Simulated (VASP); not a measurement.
Input of a VASP 6.6.1 run:

Contents of INCAR:

```
ALGO     = Normal         # electronic algorithm
DIPOL    = 0.5 0.5 0.289
EDIFF    = 1E-6           # SCF threshold, eV
ENCUT    = 520            # plane-wave cutoff, eV
GGA      = PE             # functional
IDIPOL   = 3            
ISIF     = 2              # what is computed and relaxed
ISMEAR   = -1             # smearing method
LASPH    = True           # aspherical terms in the spheres
LCHARG   = True           # write CHGCAR
LDIPOL   = True         
LELF     = True           # ELF
LREAL    = False          # projectors in reciprocal space
LVACPOTAV= True         
LVHAR    = True         
LWAVE    = False          # write WAVECAR
NBANDS   = 19             # bands
NELM     = 80             # most SCF steps
PREC     = Accurate       # precision mode
SIGMA    = 0.02           # smearing width, eV
```

KPOINTS

```
k-points
0
Gamma
  12 12 1
```

Contents of POSCAR:

```
SrCl2
1.0
    4.1871132615      0.0000000000      0.0000000000
   -2.0935566308      3.6261464530      0.0000000000
    0.0000000000      0.0000000000     31.1533909600
Sr Cl
1 2
Direct
    0.3333333333      0.6666666667      0.2888931100
    0.6666666667      0.3333333333      0.3419824033
    0.6666666667      0.3333333333      0.2358038166
```

Potentials or basis: VASP PAW PBE potentials, release 64 (Sr_sv, Cl).

The run is started by

```sh
$ cat potpaw_PBE.64/Sr_sv/POTCAR potpaw_PBE.64/Cl/POTCAR > POTCAR
$ mpirun -np 1 vasp_std > vasp.out
```

(1) What does it give for the band gap on the k mesh?

(2) Estimate the largest force.

## Answers

(1) 5.02 eV, indirect (least direct gap 5.06 eV).

(2) 0.064 eV/Å.

Cost: the PBE single point behind this (3 atoms in its input) needed 3 min of wall time on one MPI rank of Intel Xeon 6975P-C (Granite Rapids). The host was shared, so the time is rough.
